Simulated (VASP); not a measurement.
# ScAlN2 (P4/mmm) in VASP: single point with r2SCAN

Aim: the single point of ScAlN2 with r2SCAN.

All numbers are computed with VASP 6.6.1; they aren't measurements. Logs are shortened: lines on timing, memory, paths and dates and some standing lists are left out, and cuts for length are marked.

### 1 The cell of the first run

It takes space group P4/mmm (No. 123, tetragonal). Conventional cell: a = 3.014 Å, b = 3.014 Å, c = 4.275 Å, α = 90.00°, β = 90.00°, γ = 90.00°. Sc (site symmetry 4/mmm) has 6 N at 2.13 to 2.14 Å within 2.8 Å. N (site symmetry 4/mmm) has 4 Al at 2.13 Å and 2 Sc at 2.14 Å within 2.8 Å. N (site symmetry 4/mmm) has 4 Sc at 2.13 Å and 2 Al at 2.14 Å within 2.8 Å. Al (site symmetry 4/mmm) has 6 N at 2.13 to 2.14 Å within 2.8 Å.

### 2 Single point, r2SCAN (9.71 Å³/atom)

Contents of POSCAR:

```
ScAlN2
1.0
    3.0138528195      0.0000000000      0.0000000000
    0.0000000000      3.0138528195      0.0000000000
    0.0000000000      0.0000000000      4.2753517296
Sc N Al
1 2 1
Direct
    0.0000000000      0.0000000000      0.0000000000
    0.0000000000      0.0000000000      0.5000000000
    0.5000000000      0.5000000000      0.0000000000
    0.5000000000      0.5000000000      0.5000000000
```

Contents of INCAR.step1:

```
PREC = Accurate
ENCUT = 1460
ISMEAR = 0
SIGMA = 0.01
LREAL = F
LASPH = T
NELM = 120
NBANDS = 20
GGA = PE
ALGO = Normal
EDIFF = 1E-5
LWAVE = T
LCHARG = F
GGA_COMPAT = F
```

Contents of INCAR.step2:

```
PREC = Accurate
ENCUT = 1460
EDIFF = 1E-6
ISMEAR = 0
SIGMA = 0.01
LREAL = F
LASPH = T
NELM = 120
ALGO = Normal
ISIF = 2
LWAVE = F
LCHARG = T
METAGGA = R2SCAN
LMIXTAU = T
LELF = T
LVHAR = T
NBANDS = 20
ISTART = 1
GGA_COMPAT = F
```

Contents of KPOINTS:

```
Automatic mesh
0
Gamma
  8 8 6
```

Potentials or basis: VASP PAW PBE potentials, release 64 (Sc_sv, N_h, Al).

Launch:

```console
cat potpaw_PBE.64/Sc_sv/POTCAR potpaw_PBE.64/N_h/POTCAR potpaw_PBE.64/Al/POTCAR > POTCAR
cp INCAR.step1 INCAR
mpirun -np 1 vasp_std > vasp.out
cp INCAR.step2 INCAR
mpirun -np 1 vasp_std > vasp.out
```

OUTCAR:

```text
PREC = Accurate
   ENCUT = 1460
   EDIFF = 1E-6
   ISMEAR = 0
   LREAL = F
   LASPH = T
   NELM = 120
   ISIF = 2
   METAGGA = R2SCAN
   ISTART = 1

 ion  position               nearest neighbor table
   1  0.000  0.000  0.000-   3 2.13   3 2.13   3 2.13   3 2.13   2 2.14   2 2.14   4 3.02   4 3.02
                             4 3.02   4 3.02   4 3.02   4 3.02   4 3.02   4 3.02
   2  0.000  0.000  0.500-   4 2.13   4 2.13   4 2.13   4 2.13   1 2.14   1 2.14
   3  0.500  0.500  0.000-   1 2.13   1 2.13   1 2.13   1 2.13   4 2.14   4 2.14
   4  0.500  0.500  0.500-   2 2.13   2 2.13   2 2.13   2 2.13   3 2.14   3 2.14   1 3.02   1 3.02
                             1 3.02   1 3.02   1 3.02   1 3.02   1 3.02   1 3.02

  LATTYP: Found a simple tetragonal cell.
 ALAT       =     3.0138528195
 C/A-ratio  =     1.4185668596

  Lattice vectors:

 A1 = (   3.0138528195,   0.0000000000,   0.0000000000)
 A2 = (   0.0000000000,   3.0138528195,   0.0000000000)
 A3 = (   0.0000000000,   0.0000000000,   4.2753517296)

Analysis of symmetry for initial positions (statically):
=====================================================================
 Subroutine PRICEL returns:
 Original cell was already a primitive cell.

 Routine SETGRP: Setting up the symmetry group for a
 simple tetragonal supercell.

 Subroutine GETGRP returns: Found 16 space group operations
 (whereof 16 operations were pure point group operations)
 out of a pool of 16 trial point group operations.

The static configuration has the point symmetry D_4h.

Analysis of symmetry for dynamics (positions and initial velocities):
=====================================================================
 Subroutine PRICEL returns:
 Original cell was already a primitive cell.

 Routine SETGRP: Setting up the symmetry group for a
 simple tetragonal supercell.

 Subroutine GETGRP returns: Found 16 space group operations
 (whereof 16 operations were pure point group operations)
 out of a pool of 16 trial point group operations.

The dynamic configuration has the point symmetry D_4h.

 Subroutine INISYM returns: Found 16 space group operations
 (whereof 16 operations are pure point group operations),
 and found     1 'primitive' translations

----------------------------------------------------------------------------------------

                                     Primitive cell

  volume of cell :      38.8343

  direct lattice vectors                    reciprocal lattice vectors
     3.013852819  0.000000000  0.000000000     0.331801206  0.000000000  0.000000000
     0.000000000  3.013852819  0.000000000     0.000000000  0.331801206  0.000000000
     0.000000000  0.000000000  4.275351730     0.000000000  0.000000000  0.233898884

  length of vectors
     3.013852819  3.013852819  4.275351730     0.331801206  0.331801206  0.233898884

  position of ions in fractional coordinates (direct lattice)
     0.000000000  0.000000000  0.000000000
     0.000000000  0.000000000  0.500000000
     0.500000000  0.500000000  0.000000000
     0.500000000  0.500000000  0.500000000

  ion indices of the primitive-cell ions
   primitive index   ion index
                 1           1
                 2           2
                 3           3
                 4           4

----------------------------------------------------------------------------------------

 KPOINTS: Automatic mesh

Automatic generation of k-mesh.
 Grid dimensions read from file:
 generate k-points for:    8    8    6

 Generating k-lattice:

  Cartesian coordinates                     Fractional coordinates (reciprocal lattice)
     0.041475151  0.000000000  0.000000000     0.125000000  0.000000000  0.000000000
     0.000000000  0.041475151  0.000000000     0.000000000  0.125000000  0.000000000
     0.000000000  0.000000000  0.038983147     0.000000000  0.000000000  0.166666667

  Length of vectors
     0.041475151  0.041475151  0.038983147

  Shift w.r.t. Gamma in fractional coordinates (k-lattice)
     0.000000000  0.000000000  0.000000000

 Subroutine IBZKPT returns following result:
 ===========================================

 Found     60 irreducible k-points:

 Following reciprocal coordinates:
            Coordinates               Weight
  0.000000  0.000000  0.000000      1.000000
  0.125000  0.000000  0.000000      4.000000
  0.250000  0.000000  0.000000      4.000000
  0.375000  0.000000  0.000000      4.000000
  0.500000  0.000000  0.000000      2.000000
  0.125000  0.125000  0.000000      4.000000
[... 16 lines left out ...]
  0.375000  0.125000  0.166667     16.000000
  0.500000  0.125000  0.166667      8.000000
 [... further k-points ...]
   k-points           NKPTS =     60   k-points in BZ     NKDIM =     60   number of bands    NBANDS=     20
   number of dos      NEDOS =    301   number of ions     NIONS =      4
   total plane-waves  NPLWV =  86400
   dimension x,y,z NGX =    40 NGY =   40 NGZ =   54
   dimension x,y,z NGXF=    80 NGYF=   80 NGZF=  108
   ions per type =               1   2   1
   NGX,Y,Z   is equivalent  to a cutoff of  22.06, 22.06, 21.00 a.u.
   NGXF,Y,Z  is equivalent  to a cutoff of  44.13, 44.13, 42.00 a.u.
 SYSTEM =  unknown system
   PREC   = accura    normal or accurate (medium, high low for compatibility)
   ISTART =      1    job   : 0-new  1-cont  2-samecut
   ICHARG =      0    charge: 1-file 2-atom 10-const
   ISPIN  =      1    spin polarized calculation?
   LNONCOLLINEAR =      F non collinear calculations
   LSORBIT =      F    spin-orbit coupling
   LASPH  =      T    aspherical Exc in radial PAW
   ENCUT  = 1460.0 eV 107.31 Ry   10.36 a.u.   9.39  9.39 13.32*2*pi/ulx,y,z
   NELM   =    120;   NELMIN=  2; NELMDL=  0     # of ELM steps
   EDIFF  = 0.1E-05   stopping-criterion for ELM
   LREAL  =      F    real-space projection
   EDIFFG = 0.1E-04   stopping-criterion for IOM
   NSW    =      0    number of steps for IOM
   IBRION =     -1    ionic relax: 0-MD 1-quasi-New 2-CG
   NFREE  =      0    steps in history (QN), initial steepest desc. (CG)
   ISIF   =      2    stress and relaxation
   ISYM   =      2    0-nonsym 1-usesym 2-fastsym
   POTIM  = 0.5000    time-step for ionic-motion
   TEBEG  =    0.0;   TEEND  =   0.0 temperature during run
   PSTRESS=    0.0 pullay stress
   NELECT =      24.0000    total number of electrons
   NUPDOWN=      -1.0000    fix difference up-down
   EMIN   =  10.00;   EMAX   =-10.00  energy-range for DOS
   EFERMI =   0.00;   METHOD = LEGACY
   ISMEAR =     0;   SIGMA  =   0.01  broadening in eV -4-tet -1-fermi 0-gaus
   EFERMI_NEDOS =   21; number of points for ismear=-14 and -15
   IALGO  =     38    algorithm
   IMIX   =      4    mixing-type and parameters
     AMIX     =   0.40;   BMIX     =  1.00
     AMIX_MAG =   1.60;   BMIX_MAG =  1.00
  volume/ion in A,a.u.               =       9.71        65.52
  Fermi-wavevector in a.u.,A,eV,Ry     =   1.394462  2.635151 26.456849  1.944524
  Thomas-Fermi vector in A             =   2.518009
   LORBIT       =      0    0 simple, 1 ext, 2 COOP (PROOUT), +10 PAW based schemes
   METAGGA = R2SCAN    functional components
   LHFCALC =     F    Hartree Fock is set to
   AEXX    =    0.0000 exact exchange contribution
   IVDW    =     0    specifies the selected vdW correction
   LEPSILON=     F    determine dielectric tensor
   LRPA    =     F    only Hartree local field effects (RPA)
 non-spin polarized calculation
 Gauss-broadening in eV      SIGMA  =   0.01
  energy-cutoff  :     1460.00
  volume of cell :       38.83
 maximum number of plane-waves:      4954
 NGX is ok and might be reduce to    40
   NGX = 19   NGY = 19   NGZ = 27

 number of electron      24.0000000 magnetization

 Free energy of the ion-electron system (eV)
  ---------------------------------------------------
  ext. energy  EPLUGINS =         0.00000000
  ---------------------------------------------------
  free energy    TOTEN  =       -42.87546440 eV

  energy without entropy =      -42.87546440  energy(sigma->0) =      -42.87546440

 E-fermi :   8.1141     XC(G=0): -12.8443

 val. band max:        8.0359112557   @ k =   0.0000   0.0000   0.0000
 cond. band min:       9.1001597610   @ k =   0.0000   0.0000   0.0000
 fundamental gap:      1.0642485053
 Fermi energy:         8.1141396687

 k-point     1 :       0.0000    0.0000    0.0000
  band No.  band energies     occupation
      1     -41.4739      2.00000
      2     -19.3415      2.00000
      3     -19.0197      2.00000
      4     -19.0197      2.00000
      5      -8.6762      2.00000
      6      -6.2422      2.00000
[... 12 lines left out ...]
     19      16.6192      0.00000
     20      19.6251      0.00000

 k-point     2 :       0.1250    0.0000    0.0000
  band No.  band energies     occupation
      1     -41.4642      2.00000
      2     -19.3307      2.00000
      3     -19.1320      2.00000
      4     -19.0053      2.00000
      5      -8.4752      2.00000
      6      -6.1178      2.00000
[... 12 lines left out ...]
     19      17.1599      0.00000
     20      20.0888      0.00000

 k-point     3 :       0.2500    0.0000    0.0000
  band No.  band energies     occupation
      1     -41.4407      2.00000
      2     -19.3925      2.00000
      3     -19.3046      2.00000
      4     -18.9701      2.00000
      5      -7.9415      2.00000
      6      -5.8379      2.00000
[... 12 lines left out ...]
     19      18.0579      0.00000
     20      20.0183      0.00000

 k-point     4 :       0.3750    0.0000    0.0000
  band No.  band energies     occupation
      1     -41.4171      2.00000
      2     -19.6397      2.00000
      3     -19.2784      2.00000
      4     -18.9347      2.00000
      5      -7.2772      2.00000
      6      -5.6456      2.00000
[... 12 lines left out ...]
     19      17.6607      0.00000
     20      18.8935      0.00000

 k-point     5 :       0.5000    0.0000    0.0000
  band No.  band energies     occupation
      1     -41.4072      2.00000
      2     -19.7387      2.00000
      3     -19.2675      2.00000
      4     -18.9199      2.00000
      5      -6.9130      2.00000
      6      -5.6446      2.00000
[... 12 lines left out ...]
     19      18.1986      0.00000
     20      18.4077      0.00000

 k-point     6 :       0.1250    0.1250    0.0000
  band No.  band energies     occupation
      1     -41.4546      2.00000
      2     -19.3203      2.00000
      3     -19.1370      2.00000
      4     -19.0910      2.00000
      5      -8.2892      2.00000
      6      -6.0218      2.00000
[... 12 lines left out ...]
     19      17.6452      0.00000
     20      20.2973      0.00000

 k-point     7 :       0.2500    0.1250    0.0000
  band No.  band energies     occupation
      1     -41.4313      2.00000
      2     -19.3703      2.00000
      3     -19.2949      2.00000
      4     -19.0670      2.00000
      5      -7.7915      2.00000
      6      -5.8227      2.00000
[... 12 lines left out ...]
     19      18.1930      0.00000
     20      19.3955      0.00000
[... 277 lines left out ...]
 k-point    20 :       0.5000    0.0000    0.1667
  band No.  band energies     occupation
      1     -41.4069      2.00000
      2     -19.7365      2.00000
      3     -19.2888      2.00000
      4     -18.9192      2.00000
      5      -6.7529      2.00000
      6      -5.5936      2.00000
[... 12 lines left out ...]
     19      18.1962      0.00000
     20      18.6943      0.00000

 k-point    21 :       0.1250    0.1250    0.1667
  band No.  band energies     occupation
      1     -41.4542      2.00000
      2     -19.3455      2.00000
      3     -19.1359      2.00000
      4     -19.0903      2.00000
      5      -8.0927      2.00000
      6      -6.0991      2.00000
[... 12 lines left out ...]
     19      17.3573      0.00000
     20      19.5194      0.00000

 k-point    22 :       0.2500    0.1250    0.1667
  band No.  band energies     occupation
      1     -41.4310      2.00000
      2     -19.3690      2.00000
      3     -19.3181      2.00000
      4     -19.0662      2.00000
      5      -7.6069      2.00000
      6      -5.8634      2.00000
[... 12 lines left out ...]
     19      17.6854      0.00000
     20      19.0832      0.00000

 k-point    23 :       0.3750    0.1250    0.1667
  band No.  band energies     occupation
      1     -41.4077      2.00000
      2     -19.6069      2.00000
      3     -19.2911      2.00000
      4     -19.0247      2.00000
      5      -6.9929      2.00000
      6      -5.7173      2.00000
[... 12 lines left out ...]
     19      17.1651      0.00000
     20      19.0933      0.00000

 k-point    24 :       0.5000    0.1250    0.1667
  band No.  band energies     occupation
      1     -41.3979      2.00000
      2     -19.7026      2.00000
      3     -19.2797      2.00000
      4     -19.0072      2.00000
      5      -6.6433      2.00000
      6      -5.7398      2.00000
[... 12 lines left out ...]
     19      17.4961      0.00000
     20      18.8801      0.00000

 [... further k-points ...]
[... 5 lines left out ...]
  --------------------------------------------------------------------------------------
  -------------------------------------------------------------------------------------
  Total        2.0999228      2.0999228      2.0486019      0.0000000     -0.0000000      0.0000000
  in kB       86.6359183     86.6359183     84.5185843      0.0000000     -0.0000000      0.0000000
  external PRESSURE =      85.9301403 kB  Pullay stress =       0.0000000 kB

 VOLUME and BASIS-vectors are now :
 -----------------------------------------------------------------------------
  energy-cutoff  :     1460.00
  volume of cell :       38.83
      direct lattice vectors                 reciprocal lattice vectors
     3.013852819  0.000000000  0.000000000     0.331801206  0.000000000  0.000000000
     0.000000000  3.013852819  0.000000000     0.000000000  0.331801206  0.000000000
     0.000000000  0.000000000  4.275351730     0.000000000  0.000000000  0.233898884

 POSITION                                       TOTAL-FORCE (eV/Angst)
 -----------------------------------------------------------------------------------
      0.00000      0.00000      0.00000         0.000000      0.000000      0.000000
      0.00000      0.00000      2.13768         0.000000      0.000000      0.000000
      1.50693      1.50693      0.00000         0.000000      0.000000      0.000000
      1.50693      1.50693      2.13768         0.000000      0.000000      0.000000
 -----------------------------------------------------------------------------------
    total drift:                                0.000000     -0.000000     -0.000000

  FREE ENERGIE OF THE ION-ELECTRON SYSTEM (eV)
  ---------------------------------------------------
  free  energy   TOTEN  =       -42.8754644028 eV

  energy  without entropy=      -42.8754644028  energy(sigma->0) =      -42.87546440
```

It took 8.5 min on 1 thread of Intel Xeon Platinum 8488C (Sapphire Rapids), shared host; peak memory 0.47 GiB.

Results:

| Item | Value |
| --- | --- |
| Free energy | -42.8755 eV |
| Pressure | 8.6 GPa |
| Band gap on the k mesh | 1.06 eV |

Caveat: the cell stands under pressure; the PAW data sets were made with another functional, which shifts forces and pressure a little.
